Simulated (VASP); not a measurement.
Wanted: the native input for a VASP 6.6.1 run.

```yaml
Task: relaxation of cell and atoms
Functional: PBE
Potentials_or_basis: VASP PAW PBE potentials, release 64 (Ho_3, O), 4f in core
Cutoff: 600 eV
k_mesh: 6 × 6 × 4
Occupations: gaussian, width 0.1 eV
Spin: no spin polarisation
Dipole_correction: no
Further_INCAR_settings: ALGO = Normal; EDIFF = 1e-07; IBRION = 2; EDIFFG = -0.04; NSW = 90; ISIF = 3
```

The structure of HoO lies in POSCAR:

```
HoO
1.0
    3.1474319200      0.0000000000      0.0000000000
   -1.5737159600      2.7257560000      0.0000000000
    0.0000000000      0.0000000000      5.2499123800
Ho O
1 1
Direct
    0.6666666700      0.3333333300      0.0000000000
    0.0000000000      0.0000000000      0.5000000000
```

The cell was generated, and may not be a known phase.

These files were run (other wordings do the same):

INCAR

```
  PREC = Accurate
  ENCUT = 600
  EDIFF = 1E-7
  ISMEAR = 0
  SIGMA = 0.1
  LREAL = False
  LASPH = True
  NELM = 200
  ALGO = Normal
  ISIF = 3
  LWAVE = False
  LCHARG = False
  GGA = PE
  IBRION = 2
  NSW = 90
  EDIFFG = -0.04
  GGA_COMPAT = False
  NELMIN = 4
  LMAXMIX = 6
```

KPOINTS

```
Automatic mesh
0
Gamma
  6 6 4
```

Potentials or basis: VASP PAW PBE potentials, release 64 (Ho_3, O), 4f in core.

Run with:

```sh
$ cat potpaw_PBE.64/Ho_3/POTCAR potpaw_PBE.64/O/POTCAR > POTCAR
$ mpirun -np 1 vasp_std > vasp.out
```

It gave:

```yaml
Relaxed_volume: 14.22 Å³/atom
Relaxed_cell: a = 3.255 Å, b = 3.255 Å, c = 3.101 Å, α = 90.00°, β = 90.00°, γ = 120.00°
Space_group_after_relaxing_to_0.1_Å: P-6m2 (No. 187)
Energy_gained_by_relaxing: 2754.1 meV/atom
Ionic_steps: 9
Pressure_after_relaxing: 0.0 GPa
Band_gap_on_the_k_mesh: zero (an odd number of electrons rules out a gap without spin polarisation)
```

Caveat: the k points lie up to 0.51 Å⁻¹ apart in the final cell, too coarse for converged energies and pressures of a metal; the volume moved by over 15 % at a fixed basis, so the end points are rough; spin-orbit coupling is left out, which moves the levels of the heavy elements; the 4f electrons are frozen in the core, so they carry no moment and show no levels; an odd number of electrons without spin polarisation forces a metal; a magnetic or distorted state may lie lower; the run has no spin polarisation.

It took 59 s on 1 thread of AMD EPYC 9R45 96-Core Processor (Zen 5), on a shared host, peak memory 0.18 GiB.
